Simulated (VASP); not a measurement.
# Li in VASP: notebook, part 2 of 2

VASP 6.6.1.

**3. Single point, PBE**

Input file INCAR:

```
PREC     = Accurate       # precision mode
ENCUT    = 520            # plane-wave cutoff, eV
EDIFF    = 1E-6           # SCF threshold, eV
ISMEAR   = -1             # smearing method
SIGMA    = 0.05           # smearing width, eV
LREAL    = Auto         
LASPH    = True           # aspherical terms in the spheres
NELM     = 80             # most SCF steps
ALGO     = Normal         # electronic algorithm
ISIF     = 2              # what is computed and relaxed
LWAVE    = False          # write WAVECAR
LCHARG   = False          # write CHGCAR
GGA      = PE             # functional
NBANDS   = 40             # bands
```

Input file KPOINTS:

```
regular mesh
0
Gamma
  4 4 1
```

Input file POSCAR:

```
Li
1.0
    6.9800000000      0.0000000000      0.0000000000
    3.4900000000      4.9356050000      0.0000000000
    0.0000000000      0.0000000000     20.4034080000
Li
17
Direct
   -0.2499999493      0.4999998987      0.0490114201
    0.2500000507      0.4999998987      0.0490114201
   -0.2500000000      1.0000000000      0.0490114201
    0.2500000000      1.0000000000      0.0490114201
    0.0005646735     -0.0018508369      0.1585528261
    0.5014612224     -0.0028290351      0.1637582310
    0.0020694177      0.4977310786      0.1578533351
    0.4994866325      0.4993886261      0.1647513494
   -0.2339884517      0.5154046971      0.2758595035
    0.2335796733      0.4860713124      0.2772444192
   -0.2387067137      1.0168449461      0.2764792039
    0.2373468564      0.9865876625      0.2770419040
    0.0164934765     -0.0198356635      0.4044421403
    0.5052124896     -0.0086433173      0.3835863107
   -0.0003930058      0.4855467567      0.4052579353
    0.5126665256      0.4794050577      0.3785091687
    0.5034905712      0.7149291728      0.4982437738
```

Potentials or basis: VASP PAW PBE potentials, release 64 (Li_sv).

On the command line:

```bash
$ cat potpaw_PBE.64/Li_sv/POTCAR > POTCAR
$ mpirun -np 1 vasp_std > vasp.out
```

OUTCAR:

```text
PREC = Accurate
   ENCUT = 520
   EDIFF = 1E-6
   ISMEAR = -1
   LREAL = Auto
   LASPH = True
   NELM = 80
   ISIF = 2
   GGA = PE

 ion  position               nearest neighbor table
   1  0.750  0.500  0.049-
   2  0.250  0.500  0.049-
   3  0.750  0.000  0.049-
   4  0.250  0.000  0.049-
   5  0.001  0.998  0.159-
   6  0.501  0.997  0.164-
[... 9 lines left out ...]
  16  0.513  0.479  0.379-
  17  0.503  0.715  0.498-

  LATTYP: Found a base centered orthorhombic cell.
 ALAT       =     6.9800000000
 B/A-ratio  =     1.4142134670
 C/A-ratio  =     2.9231243553

  Lattice vectors:

 A1 = (   3.4900000000,  -4.9356050000,   0.0000000000)
 A2 = (   3.4900000000,   4.9356050000,   0.0000000000)
 A3 = (   0.0000000000,   0.0000000000,  20.4034080000)

Analysis of symmetry for initial positions (statically):
=====================================================================
 Subroutine PRICEL returns:
 Original cell was already a primitive cell.

 Routine SETGRP: Setting up the symmetry group for a
 base centered orthorhombic supercell.

 Subroutine GETGRP returns: Found  1 space group operations
 (whereof  1 operations were pure point group operations)
 out of a pool of  8 trial point group operations.

The static configuration has the point symmetry C_1 .

Analysis of symmetry for dynamics (positions and initial velocities):
=====================================================================
 Subroutine PRICEL returns:
 Original cell was already a primitive cell.

 Routine SETGRP: Setting up the symmetry group for a
 base centered orthorhombic supercell.

 Subroutine GETGRP returns: Found  1 space group operations
 (whereof  1 operations were pure point group operations)
 out of a pool of  8 trial point group operations.

The dynamic configuration has the point symmetry C_1 .

 Subroutine INISYM returns: Found  1 space group operations
 (whereof  1 operations are pure point group operations),
 and found     1 'primitive' translations

----------------------------------------------------------------------------------------

                                     Primitive cell

  volume of cell :     702.9081

  direct lattice vectors                    reciprocal lattice vectors
     6.980000000  0.000000000  0.000000000     0.143266476 -0.101304703  0.000000000
     3.490000000  4.935605000  0.000000000     0.000000000  0.202609407  0.000000000
     0.000000000  0.000000000 20.403408000     0.000000000  0.000000000  0.049011420

  length of vectors
     6.980000000  6.044857047 20.403408000     0.175464885  0.202609407  0.049011420

  position of ions in fractional coordinates (direct lattice)
     0.750000051  0.499999899  0.049011420
     0.250000051  0.499999899  0.049011420
[... 55 lines left out ...]
     0.000000000  0.000000000  0.000000000

 Subroutine IBZKPT returns following result:
 ===========================================

 Found     10 irreducible k-points:

 Following reciprocal coordinates:
            Coordinates               Weight
  0.000000  0.000000  0.000000      1.000000
  0.250000 -0.000000  0.000000      2.000000
  0.250000  0.250000  0.000000      2.000000
  0.500000 -0.000000  0.000000      1.000000
  0.500000  0.500000  0.000000      1.000000
  0.000000  0.250000  0.000000      2.000000
  0.500000  0.250000  0.000000      2.000000
 -0.250000  0.250000  0.000000      2.000000
 -0.250000  0.500000  0.000000      2.000000
  0.000000  0.500000  0.000000      1.000000
   k-points           NKPTS =     10   k-points in BZ     NKDIM =     10   number of bands    NBANDS=     40
   number of dos      NEDOS =    301   number of ions     NIONS =     17
   total plane-waves  NPLWV = 414720
   dimension x,y,z NGX =    54 NGY =   48 NGZ =  160
   dimension x,y,z NGXF=   108 NGYF=   96 NGZF=  320
   ions per type =              17
   NGX,Y,Z   is equivalent  to a cutoff of  12.86, 13.20, 13.04 a.u.
   NGXF,Y,Z  is equivalent  to a cutoff of  25.72, 26.40, 26.07 a.u.
 SYSTEM =  unknown system
   PREC   = accura    normal or accurate (medium, high low for compatibility)
   ISTART =      0    job   : 0-new  1-cont  2-samecut
   ICHARG =      2    charge: 1-file 2-atom 10-const
   ISPIN  =      1    spin polarized calculation?
   LNONCOLLINEAR =      F non collinear calculations
   LSORBIT =      F    spin-orbit coupling
   LASPH  =      T    aspherical Exc in radial PAW
   ENCUT  =  520.0 eV  38.22 Ry    6.18 a.u.  12.98 11.24 37.94*2*pi/ulx,y,z
   NELM   =     80;   NELMIN=  2; NELMDL= -5     # of ELM steps
   EDIFF  = 0.1E-05   stopping-criterion for ELM
   LREAL  =      T    real-space projection
   EDIFFG = 0.1E-04   stopping-criterion for IOM
   NSW    =      0    number of steps for IOM
   IBRION =     -1    ionic relax: 0-MD 1-quasi-New 2-CG
   NFREE  =      0    steps in history (QN), initial steepest desc. (CG)
   ISIF   =      2    stress and relaxation
   ISYM   =      2    0-nonsym 1-usesym 2-fastsym
   POTIM  = 0.5000    time-step for ionic-motion
   TEBEG  =    0.0;   TEEND  =   0.0 temperature during run
   PSTRESS=    0.0 pullay stress
   NELECT =      51.0000    total number of electrons
   NUPDOWN=      -1.0000    fix difference up-down
   EMIN   =  10.00;   EMAX   =-10.00  energy-range for DOS
   EFERMI =   0.00;   METHOD = LEGACY
   ISMEAR =    -1;   SIGMA  =   0.05  broadening in eV -4-tet -1-fermi 0-gaus
   EFERMI_NEDOS =   21; number of points for ismear=-14 and -15
   IALGO  =     38    algorithm
   IMIX   =      4    mixing-type and parameters
     AMIX     =   0.40;   BMIX     =  1.00
     AMIX_MAG =   1.60;   BMIX_MAG =  1.00
  volume/ion in A,a.u.               =      41.35       279.03
  Fermi-wavevector in a.u.,A,eV,Ry     =   0.682808  1.290320  6.343403  0.466227
  Thomas-Fermi vector in A             =   1.761989
   LORBIT       =      0    0 simple, 1 ext, 2 COOP (PROOUT), +10 PAW based schemes
   GGA     = PE    functional components
   LHFCALC =     F    Hartree Fock is set to
   AEXX    =    0.0000 exact exchange contribution
   IVDW    =     0    specifies the selected vdW correction
   LEPSILON=     F    determine dielectric tensor
   LRPA    =     F    only Hartree local field effects (RPA)
 non-spin polarized calculation
  energy-cutoff  :      520.00
  volume of cell :      702.91
 maximum number of plane-waves:     18950
 NGX is ok and might be reduce to    54

 number of electron      50.9999984 magnetization

 Free energy of the ion-electron system (eV)
  ---------------------------------------------------
  ext. energy  EPLUGINS =         0.00000000
  ---------------------------------------------------
  free energy    TOTEN  =       -29.94156627 eV

  energy without entropy =      -29.84839119  energy(sigma->0) =      -29.89497873

 E-fermi :  -0.9892     XC(G=0):  -4.3387

 val. band max:       -0.9944782390   @ k =   0.2500   0.2500   0.0000
 cond. band min:      -0.9260467115   @ k =   0.5000   0.5000   0.0000
 fundamental gap:      0.0684315276
 Fermi energy:        -0.9892245474

 k-point     1 :       0.0000    0.0000    0.0000
  band No.  band energies     occupation
      1     -49.2597      2.00000
      2     -48.0552      2.00000
      3     -48.0250      2.00000
      4     -48.0028      2.00000
      5     -47.9954      2.00000
      6     -47.9922      2.00000
[... 389 lines left out ...]
     36       1.3557      0.00000
     37       1.8075      0.00000
 [bands above 37 left out]

------------------------ aborting loop because EDIFF is reached ----------------------------------------

  FORCE on cell =-STRESS in cart. coord.  units (eV):
  Direction    XX          YY          ZZ          XY          YZ          ZX
  --------------------------------------------------------------------------------------
  -------------------------------------------------------------------------------------
  Total       -1.2356461     -1.0419493     -0.1431868      0.3125798     -0.0049220     -0.0054697
  in kB       -2.8164765     -2.3749727     -0.3263736      0.7124804     -0.0112191     -0.0124674
  external PRESSURE =      -1.8392743 kB  Pullay stress =       0.0000000 kB

 VOLUME and BASIS-vectors are now :
 -----------------------------------------------------------------------------
  energy-cutoff  :      520.00
  volume of cell :      702.91
      direct lattice vectors                 reciprocal lattice vectors
     6.980000000  0.000000000  0.000000000     0.143266476 -0.101304703  0.000000000
     3.490000000  4.935605000  0.000000000     0.000000000  0.202609407  0.000000000
     0.000000000  0.000000000 20.403408000     0.000000000  0.000000000  0.049011420

 POSITION                                       TOTAL-FORCE (eV/Angst)
 -----------------------------------------------------------------------------------
      6.98000      2.46780      1.00000        -0.029073     -0.012520     -0.000976
      3.49000      2.46780      1.00000         0.030419     -0.003001     -0.008072
      5.23500      0.00000      1.00000        -0.024042      0.001771     -0.001877
      1.74500      0.00000      1.00000         0.022763      0.010952     -0.006397
      3.48748      4.92647      3.23502        -0.000110      0.003209     -0.000221
      6.98033      4.92164      3.34123         0.000879      0.005023      0.001020
[... 9 lines left out ...]
      5.25154      2.36615      7.72288         0.007269      0.009016      0.024002
      6.00947      3.52861     10.16587         0.000186     -0.009252     -0.000644
 -----------------------------------------------------------------------------------
    total drift:                                0.003464      0.005126      0.000523

  FREE ENERGIE OF THE ION-ELECTRON SYSTEM (eV)
  ---------------------------------------------------
  free  energy   TOTEN  =       -29.9415662681 eV

  energy  without entropy=      -29.8483911889  energy(sigma->0) =      -29.89497873
```

Run time: 10 min. Hardware: 1 thread of Intel Xeon 6975P-C (Granite Rapids), shared host; peak memory 0.79 GiB.

Results:

```
Free energy            : -29.9416 eV
Largest force          : 0.032 eV/Å
Band gap on the k mesh : zero (an odd number of electrons rules out a gap without spin polarisation)
```

Forces on the atoms (eV/Å):
```
Li  -0.029 -0.013 -0.001
Li   0.030 -0.003 -0.008
Li  -0.024  0.002 -0.002
Li   0.023  0.011 -0.006
Li   0.000  0.003  0.000
Li   0.001  0.005  0.001
Li  -0.001  0.000  0.003
Li  -0.002 -0.003 -0.001
Li  -0.001  0.001 -0.005
Li  -0.007  0.004 -0.010
Li   0.003 -0.011 -0.008
Li   0.001 -0.002  0.002
Li  -0.010  0.004 -0.004
Li   0.006  0.007  0.014
Li   0.002 -0.006  0.003
Li   0.007  0.009  0.024
Li   0.000 -0.009 -0.001
```

Levels at points of the mesh, in eV from the Fermi level:
| k point | band 23 | band 24 | band 25 | band 26 | band 27 | band 28 |
| --- | --- | --- | --- | --- | --- | --- |
| (0.00, 0.00, 0.00) | -0.07 | -0.04 | -0.01 | 0.15 | 0.17 | 0.20 |
| (0.50, 0.00, 0.00) | -0.91 | -0.33 | -0.22 | 0.10 | 0.22 | 0.32 |
| (0.50, 0.50, 0.00) | -0.86 | -0.28 | -0.27 | 0.06 | 0.26 | 0.31 |
| (0.00, 0.50, 0.00) | -1.08 | -0.74 | -0.59 | -0.48 | -0.47 | 0.33 |

Caveat: the cutoff is under 1.25 times the usual one of these potentials, so pressure, stress and relaxed cells hold a basis-set (Pulay) error; there is no dipole correction, which matters where the two faces differ.

**4. Single point, PBE**

Input file INCAR:

```
SYSTEM = Li
  ALGO = Normal
  EDIFF = 1E-7
  ENCUT = 520
  GGA = PE
  ISIF = 2
  ISMEAR = -1
  LASPH = .True.
  LCHARG = .True.
  LELF = .True.
  LREAL = Auto
  LVHAR = .True.
  LWAVE = .False.
  NBANDS = 40
  NELM = 60
  PREC = Accurate
  SIGMA = 0.05
```

Input file KPOINTS:

```
k-points
0
Gamma
  4 4 1
  0 0 0
```

Input file POSCAR:

```
Li
1.0
    6.9800000000      0.0000000000      0.0000000000
    3.4900000000      4.9356050000      0.0000000000
    0.0000000000      0.0000000000     20.4034080000
Li
17
Direct
   -0.2499999493      0.4999998987      0.0490114201
    0.2500000507      0.4999998987      0.0490114201
   -0.2500000000      1.0000000000      0.0490114201
    0.2500000000      1.0000000000      0.0490114201
    0.0003380954     -0.0011718928      0.1608664592
    0.5015249278     -0.0030361020      0.1627380583
    0.0023288384      0.4970024951      0.1587390695
    0.4988102957      0.4982120733      0.1628906308
   -0.2423150563      0.5068091956      0.2735821878
    0.2338624762      0.5024194602      0.2746968056
   -0.2482930319      1.0073599893      0.2795599637
    0.2439532436      0.9998648595      0.2800929139
    0.0041359958     -0.0055407594      0.4073750817
    0.4998969482     -0.0025002001      0.3958588683
   -0.0053576573      0.4950906728      0.3943123129
    0.5008623403      0.4911397893      0.3788119122
    0.6472272007      0.5668421602      0.4996920612
```

On the command line:

```bash
$ cat potpaw_PBE.64/Li_sv/POTCAR > POTCAR
$ mpirun -np 1 vasp_std > vasp.out
```

It took 11 min on 1 thread of Intel Xeon 6975P-C (Granite Rapids), shared host; peak memory 0.8 GiB.

It converged, with:

```yaml
Free_energy: -29.9575 eV
Largest_force: 0.029 eV/Å
Band_gap_on_the_k_mesh: zero (an odd number of electrons rules out a gap without spin polarisation)
```

Forces on the atoms (eV/Å):
```
Li  -0.019 -0.003 -0.008
Li   0.015 -0.003 -0.016
Li  -0.007  0.002  0.007
Li   0.008  0.004  0.005
Li  -0.002 -0.002  0.006
Li  -0.004  0.000  0.000
Li  -0.002  0.003 -0.012
Li   0.003  0.000 -0.004
Li   0.004  0.005 -0.003
Li   0.000 -0.020 -0.007
Li   0.011  0.008  0.005
Li  -0.016 -0.005  0.000
Li  -0.003  0.003  0.010
Li   0.004  0.007  0.020
Li   0.013  0.009 -0.013
Li   0.009  0.019  0.003
Li  -0.014 -0.024  0.008
```

Levels at points of the mesh, in eV from the Fermi level:
```tsv
k point	band 23	band 24	band 25	band 26	band 27	band 28
(0.00, 0.00, 0.00)	-0.07	-0.03	0.00	0.13	0.19	0.20
(0.50, 0.00, 0.00)	-0.88	-0.28	-0.26	0.07	0.21	0.33
(0.50, 0.50, 0.00)	-0.87	-0.28	-0.26	0.06	0.24	0.32
(0.00, 0.50, 0.00)	-1.06	-0.76	-0.56	-0.48	-0.46	0.34
```

Caveat: the cutoff is under 1.25 times the usual one of these potentials, so pressure, stress and relaxed cells hold a basis-set (Pulay) error; there is no dipole correction, which matters where the two faces differ.

**5. Overview**

```csv
cell,gap on the mesh (eV),largest force (eV/Å)
"as given, atomic positions A",none,0.03
"as given, atomic positions B",none,0.03
"as given, atomic positions C",none,0.03
```

Alike in all rows: task single point; level PBE; potentials or basis VASP PAW PBE potentials, release 64 (Li_sv); no spin polarisation; k mesh 4 × 4 × 1; cutoff (eV) 520; smearing fermi-dirac 0.05 eV.

Caveats: the cutoff is under 1.25 times the usual one of these potentials, so pressure, stress and relaxed cells hold a basis-set (Pulay) error; there is no dipole correction, which matters where the two faces differ.

Absolute energies hang on the potentials; compare differences alone.

The gap in the log of VASP goes by the Fermi energy; the results here count the filled bands.